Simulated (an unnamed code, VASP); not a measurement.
**BeRe2 in VASP and in the unnamed code**

```
Be Re
1.0
     5.17761    0.00000    0.00000
     0.00000    5.17761    0.00000
     0.00000    0.00000    2.98431
Be Re
2 4
Cartesian
  0.0000 0.0000 0.0000
  2.5888 2.5888 1.4922
  1.5059 1.5059 0.0000
  1.0829 4.0947 1.4922
  3.6717 3.6717 0.0000
  4.0947 1.0829 1.4922
```

Alike in both runs: task relaxation of cell and atoms; functional PBE; k mesh 8 × 8 × 12; occupations gaussian, width 0.1 eV; no spin polarisation.

|  | VASP | unnamed code |
| --- | --- | --- |
| version | VASP 6.6.1 | unnamed code |
| potentials or method | VASP PAW PBE potentials, release 64 (Be, Re) | scalar-relativistic, plane waves, PAW |
| plane-wave cutoff (eV) | 600 | 420 |
| valence electrons in the cell | 32 | 64 |

The unnamed code gave:

- gap on the k mesh at the Fermi level, each at its own relaxed structure (eV): none
- relaxed volume (Å³/atom): 13.34
- relaxed length of the cell vector where the two differ most in proportion (Å): 5.196

What did VASP give for the same quantities?

gap on the k mesh at the Fermi level, each at its own relaxed structure (eV): none; relaxed volume (Å³/atom): 13.35; relaxed length of the cell vector where the two differ most in proportion (Å): 5.200.

A gap of «none» marks a metal or a gap that the smearing closes. VASP's potentials hold 32 valence electrons a cell and the unnamed code's 64, so a difference there can come from the potentials and not from the codes.

Spin-orbit coupling is off throughout.

Cost of the runs:

|  | VASP | unnamed code |
| --- | --- | --- |
| wall time | not given | 91 s |
| run on | 1 core | 1 thread |
| processor | Intel Xeon Platinum 8488C (Sapphire Rapids) | Arm Neoverse V1 |
| launch command | `mpirun -np 1 vasp_std > vasp.out` | `dft run input.yaml --threads 1 --pin off --max-ram 2560MiB --backend cpu --events-out ev --progress --plain --runs-dir out` |

Each run was timed once on a shared host, so it is rough. The unnamed code's time covers its whole relaxation, of 5 steps. The unnamed code was a development build.
